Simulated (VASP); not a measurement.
# BAs (P1) in VASP: single point with PBE

Aim: the single point of BAs with PBE.

Program: VASP 6.6.1. These are calculated values, not measurements. Logs are shortened: lines on timing, memory, paths and dates and some standing lists are left out, and cuts for length are marked.

**1. The cell of the first run**

The typed cell holds 2 atoms: a = 3.283 Å, b = 3.283 Å, c = 3.283 Å, α = 60.00°, β = 60.00°, γ = 60.00°.

**2. Single point, PBE**

File INCAR:

```
SYSTEM = BAs
PREC = Accurate
ENCUT = 500
EDIFF = 1E-6
ISMEAR = 0
SIGMA = 0.01
LREAL = .False.
LASPH = .True.
NELM = 120
ALGO = Normal
ISIF = 2
LWAVE = .False.
LCHARG = .True.
GGA = PE
LELF = .True.
LVHAR = .True.
NBANDS = 11
GGA_COMPAT = .False.
```

File KPOINTS:

```
Automatic mesh
0
Gamma
  1 1 1
  0.5 0.5 0.5
```

File POSCAR:

```
BAs
1.0
    0.0000000000      2.3216190800      2.3216190800
    2.3216190800      0.0000000000      2.3216190800
    2.3216190800      2.3216190800      0.0000000000
B As
1 1
Direct
    0.0000000000      0.0000000000      0.0000000000
    0.2679397200      0.2176577300      0.2022576300
```

Potentials or basis: VASP PAW PBE potentials, release 64 (B, As).

On the command line:

```console
$ cat potpaw_PBE.64/B/POTCAR potpaw_PBE.64/As/POTCAR > POTCAR
$ mpirun -np 1 vasp_std > vasp.out
```

OUTCAR:

```text
SYSTEM = BAs
   PREC = Accurate
   ENCUT = 500
   EDIFF = 1E-6
   ISMEAR = 0
   LREAL = .False.
   LASPH = .True.
   NELM = 120
   ISIF = 2
   GGA = PE

 ion  position               nearest neighbor table
   1  0.000  0.000  0.000-   2 1.85   2 1.97   2 2.11   2 2.14
   2  0.268  0.218  0.202-   1 1.85   1 1.97   1 2.11   1 2.14

  LATTYP: Found a face centered cubic cell.
 ALAT       =     4.6432381600

  Lattice vectors:

 A1 = (   0.0000000000,   2.3216190800,   2.3216190800)
 A2 = (   2.3216190800,   0.0000000000,   2.3216190800)
 A3 = (   2.3216190800,   2.3216190800,   0.0000000000)

Analysis of symmetry for initial positions (statically):
=====================================================================
 Subroutine PRICEL returns:
 Original cell was already a primitive cell.

 Routine SETGRP: Setting up the symmetry group for a
 face centered cubic supercell.

 Subroutine GETGRP returns: Found  1 space group operations
 (whereof  1 operations were pure point group operations)
 out of a pool of 48 trial point group operations.

The static configuration has the point symmetry C_1 .

Analysis of symmetry for dynamics (positions and initial velocities):
=====================================================================
 Subroutine PRICEL returns:
 Original cell was already a primitive cell.

 Routine SETGRP: Setting up the symmetry group for a
 face centered cubic supercell.

 Subroutine GETGRP returns: Found  1 space group operations
 (whereof  1 operations were pure point group operations)
 out of a pool of 48 trial point group operations.

The dynamic configuration has the point symmetry C_1 .

 Subroutine INISYM returns: Found  1 space group operations
 (whereof  1 operations are pure point group operations),
 and found     1 'primitive' translations

----------------------------------------------------------------------------------------

                                     Primitive cell

  volume of cell :      25.0267

  direct lattice vectors                    reciprocal lattice vectors
     0.000000000  2.321619080  2.321619080    -0.215366941  0.215366941  0.215366941
     2.321619080  0.000000000  2.321619080     0.215366941 -0.215366941  0.215366941
     2.321619080  2.321619080  0.000000000     0.215366941  0.215366941 -0.215366941

  length of vectors
     3.283265190  3.283265190  3.283265190     0.373026485  0.373026485  0.373026485

  position of ions in fractional coordinates (direct lattice)
     0.000000000  0.000000000  0.000000000
     0.267939720  0.217657730  0.202257630

  ion indices of the primitive-cell ions
   primitive index   ion index
                 1           1
                 2           2

----------------------------------------------------------------------------------------

 KPOINTS: Automatic mesh

Automatic generation of k-mesh.
 Grid dimensions read from file:
 generate k-points for:    1    1    1

 Generating k-lattice:

  Cartesian coordinates                     Fractional coordinates (reciprocal lattice)
    -0.215366941  0.215366941  0.215366941     1.000000000  0.000000000  0.000000000
     0.215366941 -0.215366941  0.215366941     0.000000000  1.000000000  0.000000000
     0.215366941  0.215366941 -0.215366941     0.000000000  0.000000000  1.000000000

  Length of vectors
     0.373026485  0.373026485  0.373026485

  Shift w.r.t. Gamma in fractional coordinates (k-lattice)
     0.500000000  0.500000000  0.500000000

 Subroutine IBZKPT returns following result:
 ===========================================

 Found      4 irreducible k-points:

 Following reciprocal coordinates:
            Coordinates               Weight
  0.500000  0.500000  0.500000      1.000000
  0.500000  0.000000  0.000000      1.000000
  0.000000  0.000000  0.500000      1.000000
  0.000000  0.500000  0.000000      1.000000
   k-points           NKPTS =      4   k-points in BZ     NKDIM =      4   number of bands    NBANDS=     11
   number of dos      NEDOS =    301   number of ions     NIONS =      2
   total plane-waves  NPLWV =  13824
   dimension x,y,z NGX =    24 NGY =   24 NGZ =   24
   dimension x,y,z NGXF=    48 NGYF=   48 NGZF=   48
   ions per type =               1   1
   NGX,Y,Z   is equivalent  to a cutoff of  12.15, 12.15, 12.15 a.u.
   NGXF,Y,Z  is equivalent  to a cutoff of  24.30, 24.30, 24.30 a.u.
 SYSTEM =  BAs
   PREC   = accura    normal or accurate (medium, high low for compatibility)
   ISTART =      0    job   : 0-new  1-cont  2-samecut
   ICHARG =      2    charge: 1-file 2-atom 10-const
   ISPIN  =      1    spin polarized calculation?
   LNONCOLLINEAR =      F non collinear calculations
   LSORBIT =      F    spin-orbit coupling
   LASPH  =      T    aspherical Exc in radial PAW
   ENCUT  =  500.0 eV  36.75 Ry    6.06 a.u.   5.99  5.99  5.99*2*pi/ulx,y,z
   NELM   =    120;   NELMIN=  2; NELMDL= -5     # of ELM steps
   EDIFF  = 0.1E-05   stopping-criterion for ELM
   LREAL  =      F    real-space projection
   EDIFFG = 0.1E-04   stopping-criterion for IOM
   NSW    =      0    number of steps for IOM
   IBRION =     -1    ionic relax: 0-MD 1-quasi-New 2-CG
   NFREE  =      0    steps in history (QN), initial steepest desc. (CG)
   ISIF   =      2    stress and relaxation
   ISYM   =      2    0-nonsym 1-usesym 2-fastsym
   POTIM  = 0.5000    time-step for ionic-motion
   TEBEG  =    0.0;   TEEND  =   0.0 temperature during run
   PSTRESS=    0.0 pullay stress
   NELECT =       8.0000    total number of electrons
   NUPDOWN=      -1.0000    fix difference up-down
   EMIN   =  10.00;   EMAX   =-10.00  energy-range for DOS
   EFERMI =   0.00;   METHOD = LEGACY
   ISMEAR =     0;   SIGMA  =   0.01  broadening in eV -4-tet -1-fermi 0-gaus
   EFERMI_NEDOS =   21; number of points for ismear=-14 and -15
   IALGO  =     38    algorithm
   IMIX   =      4    mixing-type and parameters
     AMIX     =   0.40;   BMIX     =  1.00
     AMIX_MAG =   1.60;   BMIX_MAG =  1.00
  volume/ion in A,a.u.               =      12.51        84.44
  Fermi-wavevector in a.u.,A,eV,Ry     =   1.119362  2.115287 17.047707  1.252971
  Thomas-Fermi vector in A             =   2.256000
   LORBIT       =      0    0 simple, 1 ext, 2 COOP (PROOUT), +10 PAW based schemes
   GGA     = PE    functional components
   LHFCALC =     F    Hartree Fock is set to
   AEXX    =    0.0000 exact exchange contribution
   IVDW    =     0    specifies the selected vdW correction
   LEPSILON=     F    determine dielectric tensor
   LRPA    =     F    only Hartree local field effects (RPA)
 non-spin polarized calculation
 Gauss-broadening in eV      SIGMA  =   0.01
  energy-cutoff  :      500.00
  volume of cell :       25.03
 maximum number of plane-waves:       628
 NGX is ok and might be reduce to    24
   NGX = 11   NGY = 11   NGZ = 11

 number of electron       8.0000000 magnetization

 Free energy of the ion-electron system (eV)
  ---------------------------------------------------
  ext. energy  EPLUGINS =         0.00000000
  ---------------------------------------------------
  free energy    TOTEN  =        -7.85175422 eV

  energy without entropy =       -7.85175422  energy(sigma->0) =       -7.85175422

 E-fermi :   6.4343     XC(G=0): -10.8259

 val. band max:        6.3718517547   @ k =   0.5000   0.0000   0.0000
 cond. band min:      10.1934449520   @ k =   0.0000   0.5000   0.0000
 fundamental gap:      3.8215931973
 Fermi energy:         6.4342799059

 k-point     1 :       0.5000    0.5000    0.5000
  band No.  band energies     occupation
      1      -5.5765      2.00000
      2      -2.7376      2.00000
      3       5.0652      2.00000
      4       5.9586      2.00000
      5      10.7262      0.00000
      6      11.7536      0.00000
      7      13.2635      0.00000
      8      16.4532      0.00000
      9      19.7706      0.00000
     10      21.5533      0.00000
     11      22.4711      0.00000

 k-point     2 :       0.5000    0.0000    0.0000
  band No.  band energies     occupation
      1      -5.7441      2.00000
      2      -2.3148      2.00000
      3       4.6849      2.00000
      4       6.3719      2.00000
      5      10.4087      0.00000
      6      10.8728      0.00000
      7      13.5847      0.00000
      8      16.2501      0.00000
      9      20.3504      0.00000
     10      21.7696      0.00000
     11      23.1569      0.00000

 k-point     3 :       0.0000    0.0000    0.5000
  band No.  band energies     occupation
      1      -5.9437      2.00000
      2      -1.7070      2.00000
      3       4.4979      2.00000
      4       6.1531      2.00000
      5      10.2605      0.00000
      6      10.8655      0.00000
      7      12.9419      0.00000
      8      15.9614      0.00000
      9      20.8712      0.00000
     10      22.4197      0.00000
     11      23.4461      0.00000

 k-point     4 :       0.0000    0.5000    0.0000
  band No.  band energies     occupation
      1      -5.9015      2.00000
      2      -1.8387      2.00000
      3       4.4419      2.00000
      4       6.3353      2.00000
      5      10.1934      0.00000
      6      10.8595      0.00000
      7      13.1826      0.00000
      8      16.0193      0.00000
      9      20.7881      0.00000
     10      22.1865      0.00000
     11      23.4431      0.00000

------------------------ aborting loop because EDIFF is reached ----------------------------------------

  FORCE on cell =-STRESS in cart. coord.  units (eV):
  Direction    XX          YY          ZZ          XY          YZ          ZX
  --------------------------------------------------------------------------------------
  -------------------------------------------------------------------------------------
  Total        4.5272815      5.4744870      5.6065591      0.9033712      2.9497209      1.2839770
  in kB      289.8312397    350.4702205    358.9253204     57.8327609    188.8376635     82.1986957
  external PRESSURE =     333.0755935 kB  Pullay stress =       0.0000000 kB

 VOLUME and BASIS-vectors are now :
 -----------------------------------------------------------------------------
  energy-cutoff  :      500.00
  volume of cell :       25.03
      direct lattice vectors                 reciprocal lattice vectors
     0.000000000  2.321619080  2.321619080    -0.215366941  0.215366941  0.215366941
     2.321619080  0.000000000  2.321619080     0.215366941 -0.215366941  0.215366941
     2.321619080  2.321619080  0.000000000     0.215366941  0.215366941 -0.215366941

 POSITION                                       TOTAL-FORCE (eV/Angst)
 -----------------------------------------------------------------------------------
      0.00000      0.00000      0.00000        -5.141006     -2.376629     -1.779015
      0.97488      1.09162      1.12737         5.141006      2.376629      1.779015
 -----------------------------------------------------------------------------------
    total drift:                               -0.000164     -0.000049     -0.000023

  FREE ENERGIE OF THE ION-ELECTRON SYSTEM (eV)
  ---------------------------------------------------
  free  energy   TOTEN  =        -7.8517542157 eV

  energy  without entropy=       -7.8517542157  energy(sigma->0) =       -7.85175422
```

Wall time 6.6 s (1 thread of Intel Xeon 8259CL, shared host); peak memory 0.13 GiB.

Results:

```
Free energy            : -7.8518 eV
Pressure               : 33.3 GPa
Largest force          : 5.937 eV/Å
Band gap on the k mesh : 3.82 eV, indirect (least direct gap 3.86 eV)
```

Forces in eV/Å, atoms in the order of the input:
```
B   -5.141 -2.377 -1.779
As   5.141  2.377  1.779
```

Caveat: the k points lie up to 2.34 Å⁻¹ apart; forces of over 1 eV/Å act on the atoms, so gaps and moduli don't describe the material at rest.
